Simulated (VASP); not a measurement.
Write the native input for VASP 6.6.1 that does the following.

```
Task                   : relaxation of cell and atoms
Functional             : r2SCAN
Potentials or basis    : VASP PAW PBE potentials, release 64 (Ta_pv)
Cutoff                 : 550 eV
k mesh                 : 16 × 16 × 16
Occupations            : fermi-dirac, width 0.15 eV
Spin                   : no spin polarisation
Dipole correction      : no
Further INCAR settings : ALGO = Normal; EDIFF = 1e-07; IBRION = 2; EDIFFG = -0.001; NSW = 80; ISIF = 3
```

The system is Ta.

```xyz
1
Lattice="-1.6515 1.6515 1.6515 1.6515 -1.6515 1.6515 1.6515 1.6515 -1.6515" Properties=species:S:1:pos:R:3 pbc="T T T"
Ta    0.0000    0.0000    0.0000
```

The input as run:

POSCAR

```
Ta
1.0
   -1.6514654769      1.6514654769      1.6514654769
    1.6514654769     -1.6514654769      1.6514654769
    1.6514654769      1.6514654769     -1.6514654769
Ta
1
Direct
    0.0000000000      0.0000000000      0.0000000000
```

INCAR.step1

```
SYSTEM = Ta
ALGO     = Normal         ! electronic algorithm
EDIFF    = 1E-5           ! SCF threshold, eV
EDIFFG   = -0.005         ! ionic threshold
ENCUT    = 550            ! plane-wave cutoff, eV
GGA      = PE             ! functional
GGA_COMPAT= .False.      
IBRION   = 2              ! ionic algorithm
ISIF     = 3              ! what is computed and relaxed
ISMEAR   = -1             ! smearing method
LASPH    = .True.         ! aspherical terms in the spheres
LCHARG   = .False.        ! write CHGCAR
LREAL    = .False.        ! projectors in reciprocal space
LWAVE    = .True.         ! write WAVECAR
NELM     = 120            ! most SCF steps
NELMIN   = 4            
NSW      = 100            ! ionic steps
PREC     = Accurate       ! precision mode
SIGMA    = 0.15           ! smearing width, eV
```

INCAR.step2

```
SYSTEM = Ta
ALGO     = Normal         ! electronic algorithm
EDIFF    = 1E-7           ! SCF threshold, eV
EDIFFG   = -0.001         ! ionic threshold
ENCUT    = 550            ! plane-wave cutoff, eV
GGA_COMPAT= .False.      
IBRION   = 2              ! ionic algorithm
ISIF     = 3              ! what is computed and relaxed
ISMEAR   = -1             ! smearing method
ISTART   = 1            
LASPH    = .True.         ! aspherical terms in the spheres
LCHARG   = .False.        ! write CHGCAR
LMIXTAU  = .True.       
LREAL    = .False.        ! projectors in reciprocal space
LWAVE    = .False.        ! write WAVECAR
METAGGA  = R2SCAN         ! meta-GGA
NELM     = 120            ! most SCF steps
NELMIN   = 4            
NSW      = 80             ! ionic steps
PREC     = Accurate       ! precision mode
SIGMA    = 0.15           ! smearing width, eV
```

KPOINTS

```
k-points
0
Gamma
  16 16 16
  0 0 0
```

Potentials or basis: VASP PAW PBE potentials, release 64 (Ta_pv).

Run with:

```sh
$ cat potpaw_PBE.64/Ta_pv/POTCAR > POTCAR
$ cp INCAR.step1 INCAR
$ mpirun -np 1 vasp_std > vasp.out
$ cp INCAR.step2 INCAR
$ mpirun -np 1 vasp_std > vasp.out
```

Results of the run:

The relaxed volume is 18.15 Å³/atom and the relaxed cell is a = 2.867 Å, b = 2.867 Å, c = 2.867 Å, α = 109.47°, β = 109.47°, γ = 109.47°. The space group after relaxing (to 0.1 Å) is Im-3m (No. 229) and the energy gained by relaxing is 0.6 meV/atom. The ionic steps are 3, the pressure after relaxing is 0.0 GPa and the band gap on the k mesh is zero (an odd number of electrons rules out a gap without spin polarisation).

Caveat: the PAW data sets were made with another functional, which shifts forces and pressure a little; spin-orbit coupling is left out, which moves the levels of the heavy elements.

Run time: 3.2 min on 1 thread of Intel(R) Xeon(R) Processor (Emerald Rapids) (shared host), peak memory 0.17 GiB.
